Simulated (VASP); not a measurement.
# Be3ZnSe: single point with PBE

The system is Be3ZnSe.

```xyz
5
Lattice="-1.6739 1.6739 5.6449 1.6739 -1.6739 5.6449 1.6739 1.6739 -5.6449" Properties=species:S:1:pos:R:3 pbc="T T T"
Be    0.0000    0.0000    6.7537
Be    0.0000    0.0000    4.5361
Be    0.0000    1.6739    2.8224
Zn    1.6739    0.0000    2.8224
Se    0.0000    0.0000    0.0000
```

The cell was generated, and may not be a known phase.

```json
{"Program": "VASP 6.6.1", "Task": "single point", "Functional": "PBE", "Potentials or basis": "VASP PAW PBE potentials, release 64 (Be, Zn, Se)", "Cutoff": "600 eV", "k mesh": "6 × 6 × 6", "Occupations": "gaussian, width 0.2 eV", "Spin": "no spin polarisation"}
```

```json
{
  "Pressure": "0.2 GPa",
  "Largest force": "0.016 eV/Å",
  "Band gap on the k mesh": "zero (bands 12 and 13 overlap by 3.00 eV)"
}
```

Forces in eV/Å, atoms in the order of the input:
```
Be   0.000  0.000 -0.016
Be   0.000  0.000  0.016
Be   0.000  0.000  0.000
Zn   0.000  0.000  0.000
Se   0.000  0.000  0.000
```

Stress tensor (GPa, compression positive):
```
0.04 0.00 0.00
0.00 0.04 0.00
0.00 0.00 0.43
```

Levels at points of the mesh, in eV from the Fermi level:
| k point | band 9 | band 10 | band 11 | band 12 | band 13 | band 14 | band 15 | band 16 |
| --- | --- | --- | --- | --- | --- | --- | --- | --- |
| (0.00, 0.00, 0.00) | -2.50 | -2.50 | -0.46 | 0.78 | 0.78 | 0.80 | 3.83 | 5.95 |
| (0.50, 0.00, 0.00) | -5.75 | -3.20 | -1.02 | -0.99 | 2.46 | 2.48 | 3.24 | 4.16 |
| (0.50, 0.50, 0.00) | -4.42 | -3.99 | -2.76 | -2.45 | -1.83 | -0.92 | -0.25 | 2.98 |
| (0.50, 0.50, 0.50) | -2.77 | -2.77 | -2.68 | -0.27 | 1.97 | 1.97 | 3.75 | 4.63 |

Run time: 120 s on 1 thread of Intel Xeon 8481C (shared host), peak memory 0.38 GiB.
